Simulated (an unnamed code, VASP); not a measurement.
**One calculation of BP, two programs**

```
B P
1.0
     0.00000    2.09432    2.25998
     2.25998    0.00000    2.25998
     2.25998    2.09432    0.00000
B P
1 1
Direct
  0.00000 0.00000 0.00000
  0.75000 0.75000 0.75000
```

Change from the starting cell: engineering shear strain xz +0.0000, normal strain along z -0.0733.

Alike in both runs: functional PBEsol; k mesh 10 × 10 × 10; occupations gaussian, width 0.05 eV; no spin polarisation.

The unnamed code relaxed the structure, and its values are those at the end. VASP's run is a single point on that final structure, the one shown.

|  | VASP | unnamed code |
| --- | --- | --- |
| version | VASP 6.6.1 | unnamed code |
| potentials or method | VASP PAW PBE potentials, release 64 (B, P) | scalar-relativistic, plane waves, PAW |
| plane-wave cutoff (eV) | 500 | 520 |
| valence electrons in the cell | 8 | 8 |

|  | VASP | unnamed code | unnamed code less VASP |
| --- | --- | --- | --- |
| gap on the k mesh at the Fermi level (eV) | none | none | - |
| pressure (GPa) | 14.8 | 14.7 | -0.12 |

VASP's potentials were made for PBE, not for PBEsol. A gap of «none» marks a metal or a gap that the smearing closes. The unnamed code's warnings: stress scf threshold loose.

How long it took:

- unnamed code: 3 s of wall time on 1 thread of an Arm Neoverse V2, started by `dft run input.yaml --threads 1 --pin off --max-ram 2048MiB --backend cpu --events-out ev --progress --plain --runs-dir out`.

Each run was timed once on a host shared with other jobs, which can slow it. The unnamed code's time covers its whole relaxation. The unnamed code was a development build.
